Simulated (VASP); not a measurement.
Runs of VASP 6.6.1 on BAs. The structure is that of space group F-43m (No. 216), or close to it. The cells are those of the table. 

| task | cell | gap on the mesh (eV) | pressure (GPa) | relaxed volume (Å³/atom) |
| --- | --- | --- | --- | --- |
| relaxation of cell and atoms | relaxed from a = 3.345 Å, angles 60.0°, 2 atoms | 1.20 | 0.0 | 13.97 |
| relaxation of cell and atoms | relaxed from a = 3.401 Å, angles 60.0°, 2 atoms | 1.20 | 0.0 | 13.97 |
| single point | a = 3.401 Å, angles 60.0°, 2 atoms | 1.20 | 0.6 | - |
| single point | a = 3.389 Å, angles 60.0°, 2 atoms | (a) | 2.0 | - |

Alike in all rows: level PBE; potentials or basis VASP PAW PBE potentials, release 64 (B, As); no spin polarisation; k mesh 15 × 15 × 15; cutoff (eV) 500; smearing fermi-dirac 0.02 eV.

Fill in the values left out.

(a) 1.19.

Caveats: an odd mesh through Γ misses points on the zone boundary, where band edges can lie.

A k mesh can miss the band edges, and the runs leave out spin-orbit coupling on As.

Wall times with 2 atoms in the input: PBE single point (2 runs), 14 to 15 s each; PBE cell relaxation (2 runs), 23 to 32 s each. They ran on one MPI rank of AMD EPYC 7R13 (Zen 3) or Intel Xeon 8481C. Each time covers all that its run computed. The hosts were shared, so the times are rough.
